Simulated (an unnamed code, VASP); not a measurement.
# Two plane-wave programs on SiO

INCAR

```
SYSTEM = SiO
PREC = Accurate
ENCUT = 520
EDIFF = 1E-6
ISMEAR = 0
SIGMA = 0.05
LREAL = .FALSE.
LASPH = .TRUE.
NELM = 120
ALGO = Normal
ISIF = 2
LWAVE = .FALSE.
LCHARG = .TRUE.
LDIPOL = .TRUE.
IDIPOL = 3
DIPOL = 0.5 0.5 0.402
GGA = PE
IVDW = 12
LELF = .TRUE.
LVHAR = .TRUE.
LVACPOTAV = .TRUE.
NBANDS = 30
GGA_COMPAT = .FALSE.
NELMDL = -8
```

KPOINTS

```
regular mesh
0
G
  6 10 1
  0 0 0
```

POSCAR

```
SiO
1.0
    4.4348218690      0.0000000000      0.0000000000
    0.0000000000      2.6747403133      0.0000000000
    0.0000000000      0.0000000000     21.7143829628
Si O
4 4
Direct
    0.1679831653      0.2500000000      0.3042771923
    0.6679831653      0.7500000000      0.2072359140
    1.4179831653      1.2500000000      0.5970412784
    0.9179831653      0.7500000000      0.5000000000
    0.3920168347      0.7500000000      0.2699174903
   -0.1079831653      0.2500000000      0.2415956160
    1.1939494959      0.7500000000      0.5626815763
    1.6939494959      1.2500000000      0.5343597020
```

Input for the unnamed code:

```yaml
crystal:
  lattice:
    - [4.434821869, 0.0, 0.0]
    - [0.0, 2.6747403133, 0.0]
    - [0.0, 0.0, 21.7143829628]
  atoms:
    - { symbol: Si, position: [0.1679831653, 0.25, 0.3042771923] }
    - { symbol: Si, position: [0.6679831653, 0.75, 0.207235914] }
    - { symbol: O, position: [0.3920168347, 0.75, 0.2699174903] }
    - { symbol: O, position: [-0.1079831653, 0.25, 0.241595616] }
    - { symbol: Si, position: [1.4179831653, 1.25, 0.5970412784] }
    - { symbol: Si, position: [0.9179831653, 0.75, 0.5] }
    - { symbol: O, position: [1.1939494959, 0.75, 0.5626815763] }
    - { symbol: O, position: [1.6939494959, 1.25, 0.534359702] }
basis:
  ecutwfc: 420
kpoints:
  mp_grid: { grid: [6, 10, 1] }
hamiltonian:
  xc: pbe
  pseudopotentials: { kind: paw, paw: { folder: soft_1 } }
  dispersion: d3bj
scf:
  occupations: { method: gaussian, width: 0.05 }
output:
  forces: true
  eigenvalues: true
  write_density: true
  write_potential: true
  elf: true
  volumetric_format: npy
efield:
  axis: 3
  dipole_correction: true
  ramp_width: 0.04
```

Alike in both runs: task single point; functional PBE; dispersion D3(BJ); k mesh 6 × 10 × 1; occupations gaussian, width 0.05 eV; no spin polarisation.

|  | VASP | unnamed code |
| --- | --- | --- |
| version | VASP 6.6.1 | unnamed code |
| potentials or method | VASP PAW PBE potentials, release 64 (Si, O), cutoff 520 eV | scalar-relativistic, plane waves, PAW |
| valence electrons in the cell | 40 | 40 |

VASP gave:

```
gap on the k mesh at the Fermi level (eV) : 1.45
least direct gap on the mesh (eV)         : 1.45
rms of the force components (eV/Å)        : 0.014
```

Q: Which values does the unnamed code return?

A: gap on the k mesh at the Fermi level (eV): 1.43; least direct gap on the mesh (eV): 1.43; rms of the force components (eV/Å): 0.014.

The unnamed code's warnings: xc potential rough in thin density.

Cost of the runs:

|  | unnamed code | VASP |
| --- | --- | --- |
| wall time | 24 s | not given |
| run on | 1 thread | 1 core |
| processor | Arm Neoverse V2 | Intel Xeon 8259CL |
| launch command | `dft run input.yaml --threads 1 --pin off --max-ram 3072MiB --backend cpu --events-out ev --progress --plain --runs-dir out` | `mpirun -np 1 vasp_std > vasp.out` |

Each run was timed once on a shared host, so it is rough. A run may also have computed things that aren't shown. The unnamed code was a development build. These times show the scale of the cost.
